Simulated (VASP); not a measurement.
# SrTiO3 (Pm-3m) in VASP: settings compared, part 2 of 2

VASP 6.6.1.

### Step 3. Single point, PBEsol

Input file INCAR:

```
SYSTEM = SrTiO3
PREC = Accurate
ENCUT = 600
EDIFF = 1E-6
ISMEAR = 0
SIGMA = 0.01
LREAL = .FALSE.
LASPH = .TRUE.
NELM = 120
ALGO = Normal
ISIF = 2
LWAVE = .FALSE.
LCHARG = .FALSE.
GGA = PS
NBANDS = 28
GGA_COMPAT = .FALSE.
```

Input file KPOINTS:

```
regular mesh
0
G
  6 6 6
  0 0 0
```

Input file POSCAR:

```
SrTiO3
1.0
    3.8911207738      0.0000000000      0.0000000000
    0.0000000000      3.8911207738      0.0000000000
    0.0000000000      0.0000000000      3.8911207738
Sr Ti O
1 1 3
Direct
    0.5000000000      0.5000000000      0.5000000000
    0.0000000000      0.0000000000      0.0000000000
    0.5000000000      0.0000000000      0.0000000000
    0.0000000000      0.5000000000      0.0000000000
    0.0000000000      0.0000000000      0.5000000000
```

Potentials or basis: VASP PAW PBE potentials, release 64 (Sr_sv, Ti_sv, O).

Launch:

```console
$ cat potpaw_PBE.64/Sr_sv/POTCAR potpaw_PBE.64/Ti_sv/POTCAR potpaw_PBE.64/O/POTCAR > POTCAR
$ mpirun -np 1 vasp_std > vasp.out
```

OUTCAR:

```text
SYSTEM = SrTiO3
   PREC = Accurate
   ENCUT = 600
   EDIFF = 1E-6
   ISMEAR = 0
   LREAL = .FALSE.
   LASPH = .TRUE.
   NELM = 120
   ISIF = 2
   GGA = PS

 ion  position               nearest neighbor table
   1  0.500  0.500  0.500-   3 2.75   4 2.75   5 2.75   3 2.75   4 2.75   3 2.75   5 2.75   3 2.75
                             4 2.75   5 2.75   4 2.75   5 2.75   2 3.37   2 3.37   2 3.37   2 3.37
   2  0.000  0.000  0.000-   3 1.95   4 1.95   5 1.95   5 1.95   4 1.95   3 1.95   1 3.37   1 3.37
                             1 3.37   1 3.37   1 3.37   1 3.37   1 3.37   1 3.37
   3  0.500  0.000  0.000-   2 1.95   2 1.95   1 2.75   1 2.75   1 2.75   1 2.75
   4  0.000  0.500  0.000-   2 1.95   2 1.95   1 2.75   1 2.75   1 2.75   1 2.75
   5  0.000  0.000  0.500-   2 1.95   2 1.95   1 2.75   1 2.75   1 2.75   1 2.75

  LATTYP: Found a simple cubic cell.
 ALAT       =     3.8911207738

  Lattice vectors:

 A1 = (   3.8911207738,   0.0000000000,   0.0000000000)
 A2 = (   0.0000000000,   3.8911207738,   0.0000000000)
 A3 = (   0.0000000000,   0.0000000000,   3.8911207738)

Analysis of symmetry for initial positions (statically):
=====================================================================
 Subroutine PRICEL returns:
 Original cell was already a primitive cell.

 Routine SETGRP: Setting up the symmetry group for a
 simple cubic supercell.

 Subroutine GETGRP returns: Found 48 space group operations
 (whereof 48 operations were pure point group operations)
 out of a pool of 48 trial point group operations.

The static configuration has the point symmetry O_h .

Analysis of symmetry for dynamics (positions and initial velocities):
=====================================================================
 Subroutine PRICEL returns:
 Original cell was already a primitive cell.

 Routine SETGRP: Setting up the symmetry group for a
 simple cubic supercell.

[... 123 lines left out ...]
   IMIX   =      4    mixing-type and parameters
     AMIX     =   0.40;   BMIX     =  1.00
     AMIX_MAG =   1.60;   BMIX_MAG =  1.00
  volume/ion in A,a.u.               =      11.78        79.52
  Fermi-wavevector in a.u.,A,eV,Ry     =   1.438865  2.719061 28.168593  2.070333
  Thomas-Fermi vector in A             =   2.557785
   LORBIT       =      0    0 simple, 1 ext, 2 COOP (PROOUT), +10 PAW based schemes
   GGA     = PS    functional components
   LHFCALC =     F    Hartree Fock is set to
   AEXX    =    0.0000 exact exchange contribution
   IVDW    =     0    specifies the selected vdW correction
   LEPSILON=     F    determine dielectric tensor
   LRPA    =     F    only Hartree local field effects (RPA)
 non-spin polarized calculation
 Gauss-broadening in eV      SIGMA  =   0.01
  energy-cutoff  :      600.00
  volume of cell :       58.91
 maximum number of plane-waves:      1984
 NGX is ok and might be reduce to    32

 number of electron      39.9999983 magnetization

 Free energy of the ion-electron system (eV)
  ---------------------------------------------------
  ext. energy  EPLUGINS =         0.00000000
  ---------------------------------------------------
  free energy    TOTEN  =       -42.02098593 eV

  energy without entropy =      -42.02098593  energy(sigma->0) =      -42.02098593

 E-fermi :   4.2911     XC(G=0): -11.5965

 val. band max:        4.1126234184   @ k =   0.5000   0.5000   0.5000
 cond. band min:       5.9316406649   @ k =   0.0000   0.0000   0.0000
 fundamental gap:      1.8190172465
 Fermi energy:         4.2911265920

 k-point     1 :       0.0000    0.0000    0.0000
  band No.  band energies     occupation
      1     -52.0456      2.00000
      2     -28.5001      2.00000
      3     -28.4152      2.00000
      4     -28.4152      2.00000
      5     -28.4152      2.00000
      6     -13.2863      2.00000
[... 609 lines left out ...]
     27      12.6612      0.00000
     28      12.6612      0.00000

------------------------ aborting loop because EDIFF is reached ----------------------------------------

  FORCE on cell =-STRESS in cart. coord.  units (eV):
  Direction    XX          YY          ZZ          XY          YZ          ZX
  --------------------------------------------------------------------------------------
  -------------------------------------------------------------------------------------
  Total        0.1869271      0.1869271      0.1869271     -0.0000000     -0.0000000     -0.0000000
  in kB        5.0834506      5.0834506      5.0834506     -0.0000000     -0.0000000     -0.0000000
  external PRESSURE =       5.0834506 kB  Pullay stress =       0.0000000 kB

 VOLUME and BASIS-vectors are now :
 -----------------------------------------------------------------------------
  energy-cutoff  :      600.00
  volume of cell :       58.91
      direct lattice vectors                 reciprocal lattice vectors
     3.891120774  0.000000000  0.000000000     0.256995364  0.000000000  0.000000000
     0.000000000  3.891120774  0.000000000     0.000000000  0.256995364  0.000000000
     0.000000000  0.000000000  3.891120774     0.000000000  0.000000000  0.256995364

 POSITION                                       TOTAL-FORCE (eV/Angst)
 -----------------------------------------------------------------------------------
      1.94556      1.94556      1.94556         0.000000      0.000000      0.000000
      0.00000      0.00000      0.00000         0.000000      0.000000      0.000000
      1.94556      0.00000      0.00000         0.000000      0.000000      0.000000
      0.00000      1.94556      0.00000         0.000000      0.000000      0.000000
      0.00000      0.00000      1.94556         0.000000      0.000000      0.000000
 -----------------------------------------------------------------------------------
    total drift:                                0.000000      0.000000     -0.000000

  FREE ENERGIE OF THE ION-ELECTRON SYSTEM (eV)
  ---------------------------------------------------
  free  energy   TOTEN  =       -42.0209859281 eV

  energy  without entropy=      -42.0209859281  energy(sigma->0) =      -42.02098593
```

OSZICAR:

```text
N       E                     dE             d eps       ncg     rms          rms(c)
DAV:   1     0.441116095474E+03    0.44112E+03   -0.22552E+04  1120   0.172E+03
DAV:   2    -0.719475634176E+01   -0.44831E+03   -0.42687E+03  1260   0.456E+02
DAV:   3    -0.491016520071E+02   -0.41907E+02   -0.41455E+02  1272   0.137E+02
DAV:   4    -0.515672265769E+02   -0.24656E+01   -0.24593E+01  1904   0.284E+01
DAV:   5    -0.516132093451E+02   -0.45983E-01   -0.45969E-01  1484   0.334E+00    0.273E+01
DAV:   6    -0.421109227003E+02    0.95023E+01   -0.48737E+01  1568   0.636E+01    0.155E+01
DAV:   7    -0.421042350043E+02    0.66877E-02   -0.67648E+00  1420   0.194E+01    0.113E+01
DAV:   8    -0.421519454095E+02   -0.47710E-01   -0.17557E+00  1324   0.139E+01    0.352E+00
DAV:   9    -0.420303231619E+02    0.12162E+00   -0.44514E-01  1304   0.690E+00    0.116E+00
DAV:  10    -0.420285102124E+02    0.18129E-02   -0.10023E-01  1388   0.206E+00    0.826E-01
DAV:  11    -0.420209973543E+02    0.75129E-02   -0.30214E-02  1656   0.174E+00    0.149E-01
DAV:  12    -0.420209803972E+02    0.16957E-04   -0.20275E-03  1304   0.509E-01    0.997E-02
DAV:  13    -0.420209981663E+02   -0.17769E-04   -0.56460E-04  1620   0.181E-01    0.558E-02
DAV:  14    -0.420209919209E+02    0.62454E-05   -0.35584E-05  1388   0.488E-02    0.282E-02
DAV:  15    -0.420209863676E+02    0.55533E-05   -0.14535E-05  1560   0.329E-02    0.144E-02
DAV:  16    -0.420209859281E+02    0.43948E-06   -0.94180E-06  1284   0.226E-02
   1 F= -.42020986E+02 E0= -.42020986E+02  d E =-.325971-142
```

stdout:

```text
POSCAR found type information on POSCAR SrTiO
 POSCAR found :  3 types and       5 ions
 scaLAPACK will be used
 -----------------------------------------------------------------------------
|                                                                             |
|                                                                             |
|     You enforced a specific xc type in the INCAR file but a different       |
|     I HOPE YOU KNOW WHAT YOU ARE DOING!                                     |
|                                                                             |
 -----------------------------------------------------------------------------

 LDA part: xc-table for (Slater+PW92), standard interpolation
 POSCAR, INCAR and KPOINTS ok, starting setup
 FFT: planning ... GRIDC
 FFT: planning ... GRID_SOFT
 FFT: planning ... GRID
 WAVECAR not read
 entering main loop
```

It took 38 s on 1 thread of Intel Xeon 8481C, shared host; peak memory 0.2 GiB.

What came out:

- Free energy: -42.0210 eV
- Pressure: 0.5 GPa
- Band gap on the k mesh: 1.82 eV (least direct gap 2.17 eV)

Caveat: the PAW data sets were made with another functional, which shifts forces and pressure a little. PBEsol gaps usually lie below the measured ones, often by a third to a half.
